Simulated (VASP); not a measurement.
# ZrS (Fm-3m) in VASP: notebook

ZrS is run at these levels: LDA; tasks: single point.

All numbers are computed with VASP 6.6.1; they aren't measurements. Logs are shortened: lines on timing, memory, paths and dates and some standing lists are left out, and cuts for length are marked.

## Step 1: The cell of the first run

It takes space group Fm-3m (No. 225, cubic). The conventional cell has a = 5.134 Å, b = 5.134 Å, c = 5.134 Å, α = 90.00°, β = 90.00°, γ = 90.00°. Zr (site symmetry m-3m) has 6 S at 2.57 Å within 3.4 Å. Within 3.4 Å of S (site symmetry m-3m) lie 6 Zr at 2.57 Å.

## Step 2: Single point, LDA, collinear spin (16.92 Å³/atom)

Contents of INCAR:

```
SYSTEM = ZrS
PREC = Accurate
ENCUT = 520
EDIFF = 1E-7
ISMEAR = 0
SIGMA = 0.15
LREAL = .False.
LASPH = .True.
NELM = 150
ALGO = Normal
ISIF = 2
LWAVE = .False.
LCHARG = .False.
ISPIN = 2
MAGMOM = 0.2 0
LORBIT = 11
NUPDOWN = 0.2
LMAXMIX = 4
GGA = CA
NBANDS = 20
```

Contents of KPOINTS:

```
Automatic mesh
0
Gamma
  16 16 16
  0 0 0
```

Contents of POSCAR:

```
ZrS
1.0
    0.0000000000      2.5671447275      2.5671447275
    2.5671447275      0.0000000000      2.5671447275
    2.5671447275      2.5671447275      0.0000000000
Zr S
1 1
Direct
    0.0000000000      0.0000000000      0.0000000000
    0.5000000000      0.5000000000      0.5000000000
```

Potentials or basis: VASP PAW LDA potentials, release 64 (Zr_sv, S).

Run with:

```console
$ cat potpaw_LDA.64/Zr_sv/POTCAR potpaw_LDA.64/S/POTCAR > POTCAR
$ mpirun -np 1 vasp_std > vasp.out
```

OUTCAR:

```text
SYSTEM = ZrS
   PREC = Accurate
   ENCUT = 520
   EDIFF = 1E-7
   ISMEAR = 0
   LREAL = .False.
   LASPH = .True.
   NELM = 150
   ISIF = 2
   ISPIN = 2
   LORBIT = 11
   NUPDOWN = 0.2
   GGA = CA

 ion  position               nearest neighbor table
   1  0.000  0.000  0.000-   2 2.57   2 2.57   2 2.57   2 2.57   2 2.57   2 2.57
   2  0.500  0.500  0.500-   1 2.57   1 2.57   1 2.57   1 2.57   1 2.57   1 2.57

  LATTYP: Found a face centered cubic cell.
 ALAT       =     5.1342894550

  Lattice vectors:

 A1 = (   0.0000000000,   2.5671447275,   2.5671447275)
 A2 = (   2.5671447275,   0.0000000000,   2.5671447275)
 A3 = (   2.5671447275,   2.5671447275,   0.0000000000)

Analysis of symmetry for initial positions (statically):
=====================================================================
 Subroutine PRICEL returns:
 Original cell was already a primitive cell.

 Routine SETGRP: Setting up the symmetry group for a
 face centered cubic supercell.

 Subroutine GETGRP returns: Found 48 space group operations
 (whereof 48 operations were pure point group operations)
 out of a pool of 48 trial point group operations.

The static configuration has the point symmetry O_h .

Analysis of symmetry for dynamics (positions and initial velocities):
=====================================================================
 Subroutine PRICEL returns:
 Original cell was already a primitive cell.

 Routine SETGRP: Setting up the symmetry group for a
 face centered cubic supercell.

 Subroutine GETGRP returns: Found 48 space group operations
 (whereof 48 operations were pure point group operations)
 out of a pool of 48 trial point group operations.

The dynamic configuration has the point symmetry O_h .

Analysis of structural, dynamic, and magnetic symmetry:
=====================================================================
 Subroutine PRICEL returns:
 Original cell was already a primitive cell.

 Routine SETGRP: Setting up the symmetry group for a
 face centered cubic supercell.

 Subroutine GETGRP returns: Found 48 space group operations
 (whereof 48 operations were pure point group operations)
 out of a pool of 48 trial point group operations.

The overall configuration has the point symmetry O_h .

 Subroutine INISYM returns: Found 48 space group operations
 (whereof 48 operations are pure point group operations),
 and found     1 'primitive' translations

----------------------------------------------------------------------------------------

                                     Primitive cell

  volume of cell :      33.8362

  direct lattice vectors                    reciprocal lattice vectors
     0.000000000  2.567144728  2.567144728    -0.194768918  0.194768918  0.194768918
     2.567144728  0.000000000  2.567144728     0.194768918 -0.194768918  0.194768918
     2.567144728  2.567144728  0.000000000     0.194768918  0.194768918 -0.194768918

  length of vectors
     3.630490890  3.630490890  3.630490890     0.337349661  0.337349661  0.337349661

  position of ions in fractional coordinates (direct lattice)
     0.000000000  0.000000000  0.000000000
     0.500000000  0.500000000  0.500000000

  ion indices of the primitive-cell ions
   primitive index   ion index
                 1           1
                 2           2

----------------------------------------------------------------------------------------

 KPOINTS: Automatic mesh

Automatic generation of k-mesh.
 Grid dimensions read from file:
 generate k-points for:   16   16   16

 Generating k-lattice:

  Cartesian coordinates                     Fractional coordinates (reciprocal lattice)
    -0.012173057  0.012173057  0.012173057     0.062500000  0.000000000  0.000000000
     0.012173057 -0.012173057  0.012173057     0.000000000  0.062500000  0.000000000
     0.012173057  0.012173057 -0.012173057     0.000000000  0.000000000  0.062500000

  Length of vectors
     0.021084354  0.021084354  0.021084354

  Shift w.r.t. Gamma in fractional coordinates (k-lattice)
     0.000000000  0.000000000  0.000000000

 Subroutine IBZKPT returns following result:
 ===========================================

 Found    145 irreducible k-points:

 Following reciprocal coordinates:
            Coordinates               Weight
  0.000000  0.000000  0.000000      1.000000
  0.062500  0.000000  0.000000      8.000000
  0.125000  0.000000  0.000000      8.000000
  0.187500  0.000000  0.000000      8.000000
  0.250000  0.000000  0.000000      8.000000
  0.312500  0.000000  0.000000      8.000000
[... 16 lines left out ...]
 -0.125000  0.062500  0.000000     24.000000
 -0.062500  0.062500  0.000000     12.000000
 [... further k-points ...]
   k-points           NKPTS =    145   k-points in BZ     NKDIM =    145   number of bands    NBANDS=     20
   number of dos      NEDOS =    301   number of ions     NIONS =      2
   total plane-waves  NPLWV =  21952
   dimension x,y,z NGX =    28 NGY =   28 NGZ =   28
   dimension x,y,z NGXF=    56 NGYF=   56 NGZF=   56
   ions per type =               1   1
   NGX,Y,Z   is equivalent  to a cutoff of  12.82, 12.82, 12.82 a.u.
   NGXF,Y,Z  is equivalent  to a cutoff of  25.64, 25.64, 25.64 a.u.
 SYSTEM =  ZrS
   PREC   = accura    normal or accurate (medium, high low for compatibility)
   ISTART =      0    job   : 0-new  1-cont  2-samecut
   ICHARG =      2    charge: 1-file 2-atom 10-const
   ISPIN  =      2    spin polarized calculation?
   LNONCOLLINEAR =      F non collinear calculations
   LSORBIT =      F    spin-orbit coupling
   LASPH  =      T    aspherical Exc in radial PAW
   ENCUT  =  520.0 eV  38.22 Ry    6.18 a.u.   6.75  6.75  6.75*2*pi/ulx,y,z
   NELM   =    150;   NELMIN=  2; NELMDL= -5     # of ELM steps
   EDIFF  = 0.1E-06   stopping-criterion for ELM
   LREAL  =      F    real-space projection
   EDIFFG = 0.1E-05   stopping-criterion for IOM
   NSW    =      0    number of steps for IOM
   IBRION =     -1    ionic relax: 0-MD 1-quasi-New 2-CG
   NFREE  =      0    steps in history (QN), initial steepest desc. (CG)
   ISIF   =      2    stress and relaxation
   ISYM   =      2    0-nonsym 1-usesym 2-fastsym
   POTIM  = 0.5000    time-step for ionic-motion
   TEBEG  =    0.0;   TEEND  =   0.0 temperature during run
   PSTRESS=    0.0 pullay stress
   NELECT =      18.0000    total number of electrons
   NUPDOWN=       0.2000    fix difference up-down
   EMIN   =  10.00;   EMAX   =-10.00  energy-range for DOS
   EFERMI =   0.00;   METHOD = LEGACY
   ISMEAR =     0;   SIGMA  =   0.15  broadening in eV -4-tet -1-fermi 0-gaus
   EFERMI_NEDOS =   21; number of points for ismear=-14 and -15
   IALGO  =     38    algorithm
   IMIX   =      4    mixing-type and parameters
     AMIX     =   0.40;   BMIX     =  1.00
     AMIX_MAG =   1.60;   BMIX_MAG =  1.00
  volume/ion in A,a.u.               =      16.92       114.17
  Fermi-wavevector in a.u.,A,eV,Ry     =   1.326494  2.506710 23.940628  1.759587
  Thomas-Fermi vector in A             =   2.455877
   LORBIT       =     11    0 simple, 1 ext, 2 COOP (PROOUT), +10 PAW based schemes
   GGA     = CA    functional components
   LHFCALC =     F    Hartree Fock is set to
   AEXX    =    0.0000 exact exchange contribution
   IVDW    =     0    specifies the selected vdW correction
   LEPSILON=     F    determine dielectric tensor
   LRPA    =     F    only Hartree local field effects (RPA)
 spin polarized calculation
 Gauss-broadening in eV      SIGMA  =   0.15
  energy-cutoff  :      520.00
  volume of cell :       33.84
 maximum number of plane-waves:       941
   NGX = 13   NGY = 13   NGZ = 13

 number of electron      17.9999999 magnetization       0.2000000

 Free energy of the ion-electron system (eV)
  ---------------------------------------------------
  ext. energy  EPLUGINS =         0.00000000
  ---------------------------------------------------
  free energy    TOTEN  =       -17.15618670 eV

  energy without entropy =      -17.14215016  energy(sigma->0) =      -17.14916843

 E-fermi :  11.2375     XC(G=0): -11.8549

 val. band max:       11.4998557068   @ k =  -0.2500   0.3750   0.1250
 cond. band min:      11.2376713870   @ k =   0.3750   0.0625   0.0000
 fundamental gap:     -0.2621843197
 Fermi energy:        11.5028725489

 spin component 1

 k-point     1 :       0.0000    0.0000    0.0000
  band No.  band energies     occupation
      1     -38.2026      1.00000
      2     -16.3259      1.00000
      3     -16.3259      1.00000
      4     -16.3259      1.00000
      5      -4.6866      1.00000
      6       7.8643      1.00000
[... 12 lines left out ...]
     19      28.7275      0.00000
     20      28.7275      0.00000
[... 507 lines left out ...]
 k-point    24 :      -0.0625    0.0625    0.0000
  band No.  band energies     occupation
      1     -38.1989      1.00000
      2     -16.3708      1.00000
      3     -16.3369      1.00000
      4     -16.3268      1.00000
      5      -4.5348      1.00000
      6       6.9823      1.00000
[... 12 lines left out ...]
     19      26.6143      0.00000
     20      27.9094      0.00000

 [... further k-points ...]

 spin component 2

 k-point     1 :       0.0000    0.0000    0.0000
  band No.  band energies     occupation
      1     -38.1374      1.00000
      2     -16.2524      1.00000
      3     -16.2524      1.00000
      4     -16.2524      1.00000
      5      -4.6454      1.00000
      6       7.9023      1.00000
[... 12 lines left out ...]
     19      28.8067      0.00000
     20      28.8067      0.00000
[... 507 lines left out ...]
 k-point    24 :      -0.0625    0.0625    0.0000
  band No.  band energies     occupation
      1     -38.1337      1.00000
      2     -16.2973      1.00000
      3     -16.2633      1.00000
      4     -16.2532      1.00000
      5      -4.4939      1.00000
      6       7.0275      1.00000
[... 12 lines left out ...]
     19      26.6790      0.00000
     20      27.9718      0.00000

 [... further k-points ...]

------------------------ aborting loop because EDIFF is reached ----------------------------------------

  FORCE on cell =-STRESS in cart. coord.  units (eV):
  Direction    XX          YY          ZZ          XY          YZ          ZX
  --------------------------------------------------------------------------------------
  -------------------------------------------------------------------------------------
  Total        0.0620910      0.0620910      0.0620910      0.0000000     -0.0000000     -0.0000000
  in kB        2.9400717      2.9400717      2.9400717      0.0000000     -0.0000000     -0.0000000
  external PRESSURE =       2.9400717 kB  Pullay stress =       0.0000000 kB

 VOLUME and BASIS-vectors are now :
 -----------------------------------------------------------------------------
  energy-cutoff  :      520.00
  volume of cell :       33.84
      direct lattice vectors                 reciprocal lattice vectors
     0.000000000  2.567144728  2.567144728    -0.194768918  0.194768918  0.194768918
     2.567144728  0.000000000  2.567144728     0.194768918 -0.194768918  0.194768918
     2.567144728  2.567144728  0.000000000     0.194768918  0.194768918 -0.194768918

 POSITION                                       TOTAL-FORCE (eV/Angst)
 -----------------------------------------------------------------------------------
      0.00000      0.00000      0.00000        -0.000000     -0.000000      0.000000
      2.56714      2.56714      2.56714         0.000000      0.000000     -0.000000
 -----------------------------------------------------------------------------------
    total drift:                                0.000000      0.000000      0.000000

  FREE ENERGIE OF THE ION-ELECTRON SYSTEM (eV)
  ---------------------------------------------------
  free  energy   TOTEN  =       -17.1561867003 eV

  energy  without entropy=      -17.1421501568  energy(sigma->0) =      -17.14916843

 total charge

# of ion       s       p       d       tot
------------------------------------------
    1        2.137   5.976   1.806   9.919
    2        1.310   2.481   0.000   3.790
--------------------------------------------------
tot          3.446   8.457   1.806  13.709

 magnetization (x)

# of ion       s       p       d       tot
------------------------------------------
    1        0.002   0.001   0.113   0.116
    2        0.001   0.008   0.000   0.009
--------------------------------------------------
tot          0.003   0.009   0.113   0.125
```

Run time: 81 s. Hardware: 1 thread of AMD EPYC 9R45 (Zen 5), shared host; peak memory 0.23 GiB.

What came out:

* Free energy: -17.1562 eV
* Pressure: 0.3 GPa
* Net moment: 0.20 μB per cell
* Site moments: Zr +0.12; S +0.01 μB
* Valence electrons inside the program's atomic spheres: Zr 9.92; S 3.79

Caveat: the total moment is fixed, so each spin has its own Fermi level and the state may be an excited one.

## Step 3: Single point, LDA, collinear spin (16.92 Å³/atom)

Contents of INCAR:

```
PREC = Accurate
ENCUT = 520
EDIFF = 1E-7
ISMEAR = 0
SIGMA = 0.15
LREAL = False
LASPH = True
NELM = 150
ALGO = Normal
ISIF = 2
LWAVE = False
LCHARG = True
ISPIN = 2
MAGMOM = 0.6 0
LORBIT = 11
NUPDOWN = 0.6
LMAXMIX = 4
GGA = CA
LELF = True
LVHAR = True
NBANDS = 20
```

Contents of KPOINTS:

```
Automatic mesh
0
Gamma
  16 16 16
```

POSCAR is that of step 2.

Potentials or basis: VASP PAW LDA potentials, release 64 (Zr_sv, S).

Run with:

```console
$ cat potpaw_LDA.64/Zr_sv/POTCAR potpaw_LDA.64/S/POTCAR > POTCAR
$ mpirun -np 1 vasp_std > vasp.out
```

OUTCAR:

```text
PREC = Accurate
   ENCUT = 520
   EDIFF = 1E-7
   ISMEAR = 0
   LREAL = False
   LASPH = True
   NELM = 150
   ISIF = 2
   ISPIN = 2
   LORBIT = 11
   NUPDOWN = 0.6
   GGA = CA

 ion  position               nearest neighbor table
   1  0.000  0.000  0.000-   2 2.57   2 2.57   2 2.57   2 2.57   2 2.57   2 2.57
   2  0.500  0.500  0.500-   1 2.57   1 2.57   1 2.57   1 2.57   1 2.57   1 2.57

  LATTYP: Found a face centered cubic cell.
 ALAT       =     5.1342894550

  Lattice vectors:

 A1 = (   0.0000000000,   2.5671447275,   2.5671447275)
 A2 = (   2.5671447275,   0.0000000000,   2.5671447275)
[... 1318 lines left out ...]

 VOLUME and BASIS-vectors are now :
 -----------------------------------------------------------------------------
  energy-cutoff  :      520.00
  volume of cell :       33.84
      direct lattice vectors                 reciprocal lattice vectors
     0.000000000  2.567144728  2.567144728    -0.194768918  0.194768918  0.194768918
     2.567144728  0.000000000  2.567144728     0.194768918 -0.194768918  0.194768918
     2.567144728  2.567144728  0.000000000     0.194768918  0.194768918 -0.194768918

 POSITION                                       TOTAL-FORCE (eV/Angst)
 -----------------------------------------------------------------------------------
      0.00000      0.00000      0.00000         0.000000      0.000000      0.000000
      2.56714      2.56714      2.56714        -0.000000     -0.000000     -0.000000
 -----------------------------------------------------------------------------------
    total drift:                                0.000000      0.000000      0.000000

  FREE ENERGIE OF THE ION-ELECTRON SYSTEM (eV)
  ---------------------------------------------------
  free  energy   TOTEN  =       -17.0553094008 eV

  energy  without entropy=      -17.0401854045  energy(sigma->0) =      -17.04774740

 total charge

# of ion       s       p       d       tot
------------------------------------------
    1        2.137   5.977   1.811   9.924
    2        1.310   2.481   0.000   3.791
--------------------------------------------------
tot          3.447   8.458   1.811  13.715

 magnetization (x)

# of ion       s       p       d       tot
------------------------------------------
    1        0.005   0.003   0.339   0.347
    2        0.003   0.025   0.000   0.027
--------------------------------------------------
tot          0.008   0.027   0.339   0.374
```

OSZICAR:

```text
N       E                     dE             d eps       ncg     rms          rms(c)
DAV:   1     0.123321366264E+03    0.12332E+03   -0.89393E+03 11608   0.858E+02
DAV:   2    -0.124123527705E+02   -0.13573E+03   -0.12980E+03 13740   0.248E+02
DAV:   3    -0.177975340700E+02   -0.53852E+01   -0.53154E+01 16844   0.425E+01
DAV:   4    -0.179065088134E+02   -0.10897E+00   -0.10884E+00 14724   0.526E+00
DAV:   5    -0.179078711492E+02   -0.13623E-02   -0.13623E-02 15812   0.522E-01    0.178E+01
DAV:   6    -0.170928524800E+02    0.81502E+00   -0.91144E-01 14092   0.755E+00    0.832E+00
DAV:   7    -0.170610262291E+02    0.31826E-01   -0.13900E-01 15236   0.222E+00    0.363E+00
DAV:   8    -0.170542860045E+02    0.67402E-02   -0.25214E-02 13744   0.972E-01    0.135E+00
DAV:   9    -0.170553557935E+02   -0.10698E-02   -0.19486E-03 14300   0.318E-01    0.393E-01
DAV:  10    -0.170553056644E+02    0.50129E-04   -0.21041E-04 13828   0.928E-02    0.208E-01
DAV:  11    -0.170553199438E+02   -0.14279E-04   -0.16271E-04 14456   0.905E-02    0.948E-02
DAV:  12    -0.170553108717E+02    0.90721E-05   -0.24033E-05 12872   0.298E-02    0.211E-02
DAV:  13    -0.170553095533E+02    0.13184E-05   -0.41993E-06 13832   0.119E-02    0.137E-02
DAV:  14    -0.170553093894E+02    0.16382E-06   -0.48514E-07 15296   0.501E-03    0.327E-03
DAV:  15    -0.170553094008E+02   -0.11361E-07   -0.22155E-08  6908   0.955E-04
   1 F= -.17055309E+02 E0= -.17047747E+02  d E =-.151240E-01  mag=     0.6000
```

stdout:

```text
POSCAR found type information on POSCAR ZrS
 POSCAR found :  2 types and       2 ions
 scaLAPACK will be used
 LDA part: xc-table for (Slater(with rela. corr.)+CA(PZ))
 , standard interpolation
 POSCAR, INCAR and KPOINTS ok, starting setup
 FFT: planning ... GRIDC
 FFT: planning ... GRID_SOFT
 FFT: planning ... GRID
 WAVECAR not read
 entering main loop
```

Run time: 84 s. Hardware: 1 thread of AMD EPYC 9R45 (Zen 5), shared host; peak memory 0.23 GiB.

What came out:

* Free energy: -17.0553 eV
* Pressure: 1.2 GPa
* Net moment: 0.60 μB per cell
* Site moments: Zr +0.35; S +0.03 μB
* Valence electrons inside the program's atomic spheres: Zr 9.92; S 3.79

Caveat: the total moment is fixed, so each spin has its own Fermi level and the state may be an excited one.

## Step 4: Single point, LDA, collinear spin (13.87 Å³/atom)

This run uses another cell than the first one, of 13.87 Å³/atom.

Contents of INCAR:

```
SYSTEM = ZrS
ALGO = Normal
EDIFF = 1E-6
ENCUT = 520
GGA = CA
ISIF = 2
ISMEAR = 0
ISPIN = 2
LASPH = .True.
LCHARG = .False.
LMAXMIX = 4
LORBIT = 11
LREAL = .False.
LWAVE = .False.
MAGMOM = 0.3 0
NBANDS = 20
NELM = 150
NUPDOWN = 0.3
PREC = Accurate
SIGMA = 0.15
```

Contents of KPOINTS:

```
k-points
0
Gamma
  16 16 16
  0 0 0
```

Contents of POSCAR:

```
ZrS
1.0
    0.0000000000      2.4028323044      2.4028323044
    2.4028323044      0.0000000000      2.4028323044
    2.4028323044      2.4028323044      0.0000000000
Zr S
1 1
Direct
    0.0000000000      0.0000000000      0.0000000000
    0.5000000000      0.5000000000      0.5000000000
```

Run with:

```console
$ cat potpaw_LDA.64/Zr_sv/POTCAR potpaw_LDA.64/S/POTCAR > POTCAR
$ mpirun -np 1 vasp_std > vasp.out
```

It took 71 s on 1 thread of Intel Xeon 6975P-C (Granite Rapids), shared host; peak memory 0.24 GiB.

Results (log left out):

```yaml
Free_energy: -16.3543 eV
Pressure: 48.3 GPa
Net_moment: 0.30 μB per cell
Site_moments: Zr +0.17; S +0.02 μB
Valence_electrons_inside_the_program's_atomic_spheres: Zr 10.29; S 3.92
```

Caveat: the cell stands under pressure; the total moment is fixed, so each spin has its own Fermi level and the state may be an excited one.

## Step 5: Overview

| fixed moment (μB) | cell | pressure (GPa) | moment (μB) |
| --- | --- | --- | --- |
| 0.2 | a = 3.630 Å, angles 60.0°, 2 atoms | 0.3 | 0.20 |
| 0.6 | a = 3.630 Å, angles 60.0°, 2 atoms | 1.2 | 0.60 |
| 0.3 | a = 3.398 Å, angles 60.0°, 2 atoms | 48.3 | 0.30 |

Alike in all rows: task single point; level LDA; potentials or basis VASP PAW LDA potentials, release 64 (Zr_sv, S); spin collinear; k mesh 16 × 16 × 16; cutoff (eV) 520; smearing gaussian 0.15 eV.

Caveats: the total moment is fixed, so each spin has its own Fermi level and the state may be an excited one; the cell stands under pressure (at least some runs).

Total energies depend on the potentials used, so only differences within one code and one set of settings carry meaning.
